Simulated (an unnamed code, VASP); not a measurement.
## MgZnS: VASP beside the unnamed code

```xyz
6
Lattice="1.8063 -6.0434 0.0000 1.8063 6.0434 0.0000 0.0000 0.0000 5.1289" Properties=species:S:1:pos:R:3 pbc="T T T"
Mg    1.8063    2.0254    3.8467
Mg    1.8063   -2.0254    1.2822
Zn    1.8063    5.6892    3.8467
Zn    1.8063   -5.6892    1.2822
S     1.8063   -2.1368    3.8467
S     1.8063    2.1368    1.2822
```

Change from the starting cell: species swapped into the GdSnGe type (Cmcm, No. 63).

Alike in both runs: functional PBE; k mesh 10 × 10 × 6; occupations gaussian, width 0.1 eV; no spin polarisation.

The unnamed code relaxed the structure, and its values are those at the end. VASP's run is a single point on that final structure, the one shown.

```csv
,VASP,unnamed code
version,VASP 6.6.1,unnamed code
potentials or method,"VASP PAW PBE potentials, release 64 (Mg, Zn, S)","scalar-relativistic, plane waves, PAW"
plane-wave cutoff (eV),600,420
valence electrons in the cell,40,56
```

```tsv
	VASP	unnamed code	unnamed code less VASP
gap on the k mesh at the Fermi level (eV)	none	none	-
pressure (GPa)	-0.1	0.0	+0.07
rms of the force components (eV/Å)	0.008	0.003	-0.0044
```

A gap of «none» marks a metal or a gap that the smearing closes. With one functional, cell and mesh, what is left measures potentials, basis and numerics. VASP's potentials hold 40 valence electrons a cell and the unnamed code's 56, so a difference there can come from the potentials and not from the codes.

Time and hardware:

|  | VASP | unnamed code |
| --- | --- | --- |
| wall time | not given | 42 s |
| run on | 1 core | 1 thread |
| processor | virtual AMD Turin | Intel Xeon 6975P-C (Granite Rapids) |
| launch command | `mpirun -np 1 vasp_std > vasp.out` | `dft run input.yaml --threads 1 --pin off --max-ram 2560MiB --backend cpu --events-out ev --progress --plain --runs-dir out` |

Each time is that of a single run on a shared host, so it is rough. The unnamed code's time covers its whole relaxation, of 3 steps. The unnamed code was a development build. These times show the scale of the cost.
